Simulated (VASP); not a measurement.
Wanted: the native input for a VASP 6.6.1 run.

| Item | Value |
| --- | --- |
| Task | single point |
| Functional | PBE |
| Dispersion | D4 |
| Potentials or basis | VASP PAW PBE potentials, release 64 (Rb_sv, V_sv, S) |
| Cutoff | 500 eV |
| k mesh | 8 × 8 × 8 |
| Occupations | gaussian, width 0.1 eV |
| Spin | no spin polarisation |
| Dipole correction | no |
| Further INCAR settings | ALGO = Normal; EDIFF = 1e-06; NBANDS = 28 |

The structure of RbVS3 lies in POSCAR:

```
RbVS3
1.0
    4.7212264899      0.0000000000      0.0000000000
    0.0000000000      4.7212264899      0.0000000000
    0.0000000000      0.0000000000      4.7212264899
Rb V S
1 1 3
Direct
    0.0000000000      0.0000000000      0.0000000000
    0.5000000000      0.5000000000      0.5000000000
    0.5000000000      0.5000000000      0.0000000000
    0.0000000000      0.5000000000      0.5000000000
    0.5000000000      0.0000000000      0.5000000000
```

One way to write it, as run:

INCAR

```
SYSTEM = RbVS3
ALGO     = Normal         ! electronic algorithm
EDIFF    = 1E-6           ! SCF threshold, eV
ENCUT    = 500            ! plane-wave cutoff, eV
GGA      = PE             ! functional
GGA_COMPAT= .FALSE.      
ISIF     = 2              ! what is computed and relaxed
ISMEAR   = 0              ! smearing method
IVDW     = 13             ! dispersion correction
LASPH    = .TRUE.         ! aspherical terms in the spheres
LCHARG   = .TRUE.         ! write CHGCAR
LELF     = .TRUE.         ! ELF
LREAL    = .FALSE.        ! projectors in reciprocal space
LVHAR    = .TRUE.       
LWAVE    = .FALSE.        ! write WAVECAR
NBANDS   = 28             ! bands
NELM     = 120            ! most SCF steps
PREC     = Accurate       ! precision mode
SIGMA    = 0.1            ! smearing width, eV
```

KPOINTS

```
k-points
0
G
  8 8 8
  0 0 0
```

Potentials or basis: VASP PAW PBE potentials, release 64 (Rb_sv, V_sv, S).

Command:

```console
$ cat potpaw_PBE.64/Rb_sv/POTCAR potpaw_PBE.64/V_sv/POTCAR potpaw_PBE.64/S/POTCAR > POTCAR
$ mpirun -np 1 vasp_std > vasp.out
```

It gave:

* Pressure: -1.9 GPa
* Band gap on the k mesh: zero (bands 20 and 21 overlap by 0.97 eV)
* Dispersion energy per atom: -0.262 eV

Caveat: the run has no spin polarisation.

Wall time 89 s on 1 thread of Intel(R) Xeon(R) Processor (Emerald Rapids), on a shared host, peak memory 0.26 GiB.
